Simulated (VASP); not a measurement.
# SiB4C (P4/mmm) in VASP: a series of runs

SiB4C is run at these levels: PBE; tasks: single point, relaxation of cell and atoms.

All numbers are computed with VASP 6.6.1; they aren't measurements. Logs are shortened: lines on timing, memory, paths and dates and some standing lists are left out, and cuts for length are marked.

## 1. The cell of the first run

The structure is tetragonal, space group P4/mmm (No. 123). Conventional cell: a = 3.302 Å, b = 3.302 Å, c = 5.026 Å, α = 90.00°, β = 90.00°, γ = 90.00°. Si (site symmetry 4/mmm) has 2 B at 1.77 Å within 2.3 Å. Within 2.0 Å of B (site symmetry 4mm) lie 1 B at 1.49 Å and 1 Si at 1.77 Å. B (site symmetry 4mm) has 1 C at 1.59 Å and 1 B at 1.85 Å within 2.1 Å. Within 2.1 Å of C (site symmetry 4/mmm) lie 2 B at 1.59 Å.

The cell was generated, and may not be a known phase.

## 2. Single point, PBE

File INCAR:

```
  ALGO = Normal
  EDIFF = 1E-6
  ENCUT = 520
  GGA = PE
  ISIF = 2
  ISMEAR = 0
  LASPH = True
  LCHARG = False
  LREAL = False
  LWAVE = False
  NBANDS = 19
  NELM = 80
  PREC = Accurate
  SIGMA = 0.1
```

File KPOINTS:

```
k-points
0
Gamma
  12 12 8
```

File POSCAR:

```
SiB4C
1.0
    3.3017838276      0.0000000000      0.0000000000
    0.0000000000      3.3017838276      0.0000000000
    0.0000000000      0.0000000000      5.0264999893
Si B C
1 4 1
Direct
    0.0000000000      0.0000000000      0.0000000000
    0.0000000000      0.0000000000      0.6485218412
    0.5000000000      0.5000000000      0.1841134374
    0.5000000000      0.5000000000      0.8158865626
    0.0000000000      0.0000000000      0.3514781588
    0.5000000000      0.5000000000      0.5000000000
```

Potentials or basis: VASP PAW PBE potentials, release 64 (Si, B, C).

Command:

```bash
$ cat potpaw_PBE.64/Si/POTCAR potpaw_PBE.64/B/POTCAR potpaw_PBE.64/C/POTCAR > POTCAR
$ mpirun -np 1 vasp_std > vasp.out
```

OUTCAR:

```text
EDIFF = 1E-6
   ENCUT = 520
   GGA = PE
   ISIF = 2
   ISMEAR = 0
   LASPH = True
   LREAL = False
   NELM = 80
   PREC = Accurate

 ion  position               nearest neighbor table
   1  0.000  0.000  0.000-   2 1.77   5 1.77   4 2.51   3 2.51   3 2.51   4 2.51   3 2.51   4 2.51
                             3 2.51   4 2.51
   2  0.000  0.000  0.649-   5 1.49   1 1.77
   3  0.500  0.500  0.184-   6 1.59   4 1.85   1 2.51   1 2.51   1 2.51   1 2.51
   4  0.500  0.500  0.816-   6 1.59   3 1.85   1 2.51   1 2.51   1 2.51   1 2.51
   5  0.000  0.000  0.351-   2 1.49   1 1.77
   6  0.500  0.500  0.500-   3 1.59   4 1.59

  LATTYP: Found a simple tetragonal cell.
 ALAT       =     3.3017838276
 C/A-ratio  =     1.5223588980

  Lattice vectors:

 A1 = (   3.3017838276,   0.0000000000,   0.0000000000)
 A2 = (   0.0000000000,   3.3017838276,   0.0000000000)
 A3 = (   0.0000000000,   0.0000000000,   5.0264999893)

Analysis of symmetry for initial positions (statically):
=====================================================================
 Subroutine PRICEL returns:
 Original cell was already a primitive cell.

 Routine SETGRP: Setting up the symmetry group for a
 simple tetragonal supercell.

 Subroutine GETGRP returns: Found 16 space group operations
 (whereof 16 operations were pure point group operations)
 out of a pool of 16 trial point group operations.

The static configuration has the point symmetry D_4h.

Analysis of symmetry for dynamics (positions and initial velocities):
=====================================================================
 Subroutine PRICEL returns:
 Original cell was already a primitive cell.

 Routine SETGRP: Setting up the symmetry group for a
 simple tetragonal supercell.

 Subroutine GETGRP returns: Found 16 space group operations
 (whereof 16 operations were pure point group operations)
 out of a pool of 16 trial point group operations.

The dynamic configuration has the point symmetry D_4h.

 Subroutine INISYM returns: Found 16 space group operations
 (whereof 16 operations are pure point group operations),
 and found     1 'primitive' translations

----------------------------------------------------------------------------------------

                                     Primitive cell

  volume of cell :      54.7978

  direct lattice vectors                    reciprocal lattice vectors
     3.301783828  0.000000000  0.000000000     0.302866587  0.000000000  0.000000000
     0.000000000  3.301783828  0.000000000     0.000000000  0.302866587  0.000000000
     0.000000000  0.000000000  5.026499989     0.000000000  0.000000000  0.198945589

  length of vectors
     3.301783828  3.301783828  5.026499989     0.302866587  0.302866587  0.198945589

  position of ions in fractional coordinates (direct lattice)
     0.000000000  0.000000000  0.000000000
     0.000000000  0.000000000  0.648521841
     0.500000000  0.500000000  0.184113437
     0.500000000  0.500000000  0.815886563
     0.000000000  0.000000000  0.351478159
     0.500000000  0.500000000  0.500000000

  ion indices of the primitive-cell ions
   primitive index   ion index
                 1           1
                 2           2
                 3           3
                 4           4
                 5           5
                 6           6

----------------------------------------------------------------------------------------

 KPOINTS: k-points

Automatic generation of k-mesh.
 Grid dimensions read from file:
 generate k-points for:   12   12    8

 Generating k-lattice:

  Cartesian coordinates                     Fractional coordinates (reciprocal lattice)
     0.025238882  0.000000000  0.000000000     0.083333333  0.000000000  0.000000000
     0.000000000  0.025238882  0.000000000     0.000000000  0.083333333  0.000000000
     0.000000000  0.000000000  0.024868199     0.000000000  0.000000000  0.125000000

  Length of vectors
     0.025238882  0.025238882  0.024868199

  Shift w.r.t. Gamma in fractional coordinates (k-lattice)
     0.000000000  0.000000000  0.000000000

 Subroutine IBZKPT returns following result:
 ===========================================

 Found    140 irreducible k-points:

 Following reciprocal coordinates:
            Coordinates               Weight
  0.000000  0.000000  0.000000      1.000000
  0.083333  0.000000  0.000000      4.000000
  0.166667  0.000000  0.000000      4.000000
  0.250000  0.000000  0.000000      4.000000
  0.333333  0.000000  0.000000      4.000000
  0.416667  0.000000  0.000000      4.000000
[... 16 lines left out ...]
  0.333333  0.333333  0.000000      4.000000
  0.416667  0.333333  0.000000      8.000000
 [... further k-points ...]
   k-points           NKPTS =    140   k-points in BZ     NKDIM =    140   number of bands    NBANDS=     19
   number of dos      NEDOS =    301   number of ions     NIONS =      6
   total plane-waves  NPLWV =  31360
   dimension x,y,z NGX =    28 NGY =   28 NGZ =   40
   dimension x,y,z NGXF=    56 NGYF=   56 NGZF=   80
   ions per type =               1   4   1
   NGX,Y,Z   is equivalent  to a cutoff of  14.10, 14.10, 13.23 a.u.
   NGXF,Y,Z  is equivalent  to a cutoff of  28.20, 28.20, 26.46 a.u.
 SYSTEM =  unknown system
   PREC   = accura    normal or accurate (medium, high low for compatibility)
   ISTART =      0    job   : 0-new  1-cont  2-samecut
   ICHARG =      2    charge: 1-file 2-atom 10-const
   ISPIN  =      1    spin polarized calculation?
   LNONCOLLINEAR =      F non collinear calculations
   LSORBIT =      F    spin-orbit coupling
   LASPH  =      T    aspherical Exc in radial PAW
   ENCUT  =  520.0 eV  38.22 Ry    6.18 a.u.   6.14  6.14  9.35*2*pi/ulx,y,z
   NELM   =     80;   NELMIN=  2; NELMDL= -5     # of ELM steps
   EDIFF  = 0.1E-05   stopping-criterion for ELM
   LREAL  =      F    real-space projection
   EDIFFG = 0.1E-04   stopping-criterion for IOM
   NSW    =      0    number of steps for IOM
   IBRION =     -1    ionic relax: 0-MD 1-quasi-New 2-CG
   NFREE  =      0    steps in history (QN), initial steepest desc. (CG)
   ISIF   =      2    stress and relaxation
   ISYM   =      2    0-nonsym 1-usesym 2-fastsym
   POTIM  = 0.5000    time-step for ionic-motion
   TEBEG  =    0.0;   TEEND  =   0.0 temperature during run
   PSTRESS=    0.0 pullay stress
   NELECT =      20.0000    total number of electrons
   NUPDOWN=      -1.0000    fix difference up-down
   EMIN   =  10.00;   EMAX   =-10.00  energy-range for DOS
   EFERMI =   0.00;   METHOD = LEGACY
   ISMEAR =     0;   SIGMA  =   0.10  broadening in eV -4-tet -1-fermi 0-gaus
   EFERMI_NEDOS =   21; number of points for ismear=-14 and -15
   IALGO  =     38    algorithm
   IMIX   =      4    mixing-type and parameters
     AMIX     =   0.40;   BMIX     =  1.00
     AMIX_MAG =   1.60;   BMIX_MAG =  1.00
  volume/ion in A,a.u.               =       9.13        61.63
  Fermi-wavevector in a.u.,A,eV,Ry     =   1.169941  2.210867 18.623127  1.368761
  Thomas-Fermi vector in A             =   2.306406
   LORBIT       =      0    0 simple, 1 ext, 2 COOP (PROOUT), +10 PAW based schemes
   GGA     = PE    functional components
   LHFCALC =     F    Hartree Fock is set to
   AEXX    =    0.0000 exact exchange contribution
   IVDW    =     0    specifies the selected vdW correction
   LEPSILON=     F    determine dielectric tensor
   LRPA    =     F    only Hartree local field effects (RPA)
 non-spin polarized calculation
 Gauss-broadening in eV      SIGMA  =   0.10
  energy-cutoff  :      520.00
  volume of cell :       54.80
 maximum number of plane-waves:      1504
 NGX is ok and might be reduce to    28

 number of electron      20.0000001 magnetization

 Free energy of the ion-electron system (eV)
  ---------------------------------------------------
  ext. energy  EPLUGINS =         0.00000000
  ---------------------------------------------------
  free energy    TOTEN  =       -32.98477349 eV

  energy without entropy =      -32.97542325  energy(sigma->0) =      -32.98009837

 E-fermi :   7.1983     XC(G=0): -11.3618

 val. band max:        7.1946706469   @ k =   0.0833   0.0833   0.0000
 cond. band min:       7.2098911645   @ k =   0.4167   0.0000   0.2500
 fundamental gap:      0.0152205176
 Fermi energy:         7.1983101160

 k-point     1 :       0.0000    0.0000    0.0000
  band No.  band energies     occupation
      1      -8.5006      2.00000
      2      -4.4061      2.00000
      3      -3.4563      2.00000
      4       0.9201      2.00000
      5       2.1921      2.00000
      6       2.1921      2.00000
[... 11 lines left out ...]
     18      14.8339      0.00000
     19      15.6216      0.00000

 k-point     2 :       0.0833    0.0000    0.0000
  band No.  band energies     occupation
      1      -8.4252      2.00000
      2      -4.3487      2.00000
      3      -3.3866      2.00000
      4       0.3072      2.00000
      5       2.2731      2.00000
      6       2.4335      2.00000
[... 11 lines left out ...]
     18      14.6410      0.00000
     19      15.3513      0.00000

 k-point     3 :       0.1667    0.0000    0.0000
  band No.  band energies     occupation
      1      -8.2008      2.00000
      2      -4.1927      2.00000
      3      -3.1792      2.00000
      4      -0.7413      2.00000
      5       2.1369      2.00000
      6       2.1762      2.00000
[... 11 lines left out ...]
     18      14.2387      0.00000
     19      14.6268      0.00000

 k-point     4 :       0.2500    0.0000    0.0000
  band No.  band energies     occupation
      1      -7.8337      2.00000
      2      -4.0193      2.00000
      3      -2.8387      2.00000
      4      -1.7355      2.00000
      5       1.3822      2.00000
      6       1.4819      2.00000
[... 11 lines left out ...]
     18      13.6915      0.00000
     19      13.9825      0.00000

 k-point     5 :       0.3333    0.0000    0.0000
  band No.  band energies     occupation
      1      -7.3404      2.00000
      2      -4.1201      2.00000
      3      -2.3767      2.00000
      4      -2.2783      2.00000
      5       0.5148      2.00000
      6       0.6873      2.00000
[... 11 lines left out ...]
     18      13.0108      0.00000
     19      14.0063      0.00000

 k-point     6 :       0.4167    0.0000    0.0000
  band No.  band energies     occupation
      1      -6.7762      2.00000
      2      -4.6841      2.00000
      3      -2.1310      2.00000
      4      -1.8277      2.00000
      5      -0.2922      2.00000
      6      -0.0923      2.00000
[... 11 lines left out ...]
     18      12.2309      0.00000
     19      14.3460      0.00000

 k-point     7 :       0.5000    0.0000    0.0000
  band No.  band energies     occupation
      1      -6.4249      2.00000
      2      -5.0869      2.00000
      3      -1.8763      2.00000
      4      -1.4363      2.00000
      5      -0.7225      2.00000
      6      -0.5654      2.00000
[... 11 lines left out ...]
     18      11.8974      0.00000
     19      14.6248      0.00000

 k-point     8 :       0.0833    0.0833    0.0000
  band No.  band energies     occupation
      1      -8.3500      2.00000
      2      -4.2921      2.00000
      3      -3.3172      2.00000
      4       0.0266      2.00000
      5       1.8303      2.00000
      6       2.5162      2.00000
[... 256 lines left out ...]
 k-point    20 :       0.3333    0.2500    0.0000
  band No.  band energies     occupation
      1      -6.7244      2.00000
      2      -3.7210      2.00000
      3      -1.8159      2.00000
      4      -1.6507      2.00000
      5       0.1054      2.00000
      6       0.7728      2.00000
[... 11 lines left out ...]
     18      14.7266      0.00000
     19      15.2751      0.00000

 k-point    21 :       0.4167    0.2500    0.0000
  band No.  band energies     occupation
      1      -6.2152      2.00000
      2      -4.0920      2.00000
      3      -1.5890      2.00000
      4      -1.3281      2.00000
      5       0.0662      2.00000
      6       0.3257      2.00000
[... 11 lines left out ...]
     18      14.9923      0.00000
     19      15.6058      0.00000

 k-point    22 :       0.5000    0.2500    0.0000
  band No.  band energies     occupation
      1      -5.9284      2.00000
      2      -4.3772      2.00000
      3      -1.4471      2.00000
      4      -1.0244      2.00000
      5      -0.1765      2.00000
      6       0.0022      2.00000
[... 11 lines left out ...]
     18      15.1189      0.00000
     19      15.8559      0.00000

 k-point    23 :       0.3333    0.3333    0.0000
  band No.  band energies     occupation
      1      -6.2906      2.00000
      2      -3.5998      2.00000
      3      -1.4199      2.00000
      4      -1.2734      2.00000
      5      -0.5446      2.00000
      6       0.6006      2.00000
[... 11 lines left out ...]
     18      15.2857      0.00000
     19      15.7776      0.00000

 k-point    24 :       0.4167    0.3333    0.0000
  band No.  band energies     occupation
      1      -5.8416      2.00000
      2      -3.7075      2.00000
      3      -1.2261      2.00000
      4      -1.0006      2.00000
      5      -0.3019      2.00000
      6       0.3355      2.00000
[... 11 lines left out ...]
     18      15.7480      0.00000
     19      16.3572      0.00000

 [... further k-points ...]

------------------------ aborting loop because EDIFF is reached ----------------------------------------

  FORCE on cell =-STRESS in cart. coord.  units (eV):
  Direction    XX          YY          ZZ          XY          YZ          ZX
  --------------------------------------------------------------------------------------
  -------------------------------------------------------------------------------------
  Total       -0.0244273     -0.0244273     -0.0723176      0.0000000      0.0000000      0.0000000
  in kB       -0.7142047     -0.7142047     -2.1144209      0.0000000      0.0000000      0.0000000
  external PRESSURE =      -1.1809434 kB  Pullay stress =       0.0000000 kB

 VOLUME and BASIS-vectors are now :
 -----------------------------------------------------------------------------
  energy-cutoff  :      520.00
  volume of cell :       54.80
      direct lattice vectors                 reciprocal lattice vectors
     3.301783828  0.000000000  0.000000000     0.302866587  0.000000000  0.000000000
     0.000000000  3.301783828  0.000000000     0.000000000  0.302866587  0.000000000
     0.000000000  0.000000000  5.026499989     0.000000000  0.000000000  0.198945589

 POSITION                                       TOTAL-FORCE (eV/Angst)
 -----------------------------------------------------------------------------------
      0.00000      0.00000      0.00000        -0.000000      0.000000      0.000000
      0.00000      0.00000      3.25980        -0.000000     -0.000000      0.020518
      1.65089      1.65089      0.92545        -0.000000     -0.000000     -0.014830
      1.65089      1.65089      4.10105        -0.000000      0.000000      0.014830
      0.00000      0.00000      1.76670         0.000000     -0.000000     -0.020518
      1.65089      1.65089      2.51325        -0.000000      0.000000      0.000000
 -----------------------------------------------------------------------------------
    total drift:                                0.000000      0.000000      0.000000

  FREE ENERGIE OF THE ION-ELECTRON SYSTEM (eV)
  ---------------------------------------------------
  free  energy   TOTEN  =       -32.9847734857 eV

  energy  without entropy=      -32.9754232548  energy(sigma->0) =      -32.98009837
```

It took 48 s on 1 thread of Intel Xeon 6975P-C (Granite Rapids), shared host; peak memory 0.27 GiB.

What came out:

```
Free energy            : -32.9848 eV
Pressure               : -0.1 GPa
Largest force          : 0.021 eV/Å
Band gap on the k mesh : zero (bands 10 and 11 overlap by 3.58 eV)
```

Forces on the atoms (eV/Å):
```
Si   0.000  0.000  0.000
B    0.000  0.000  0.021
B    0.000  0.000 -0.015
B    0.000  0.000  0.015
B    0.000  0.000 -0.021
C    0.000  0.000  0.000
```

(Part 1 of 3 ends here.)

The gap in the log of VASP goes by the Fermi energy; the results here count the filled bands.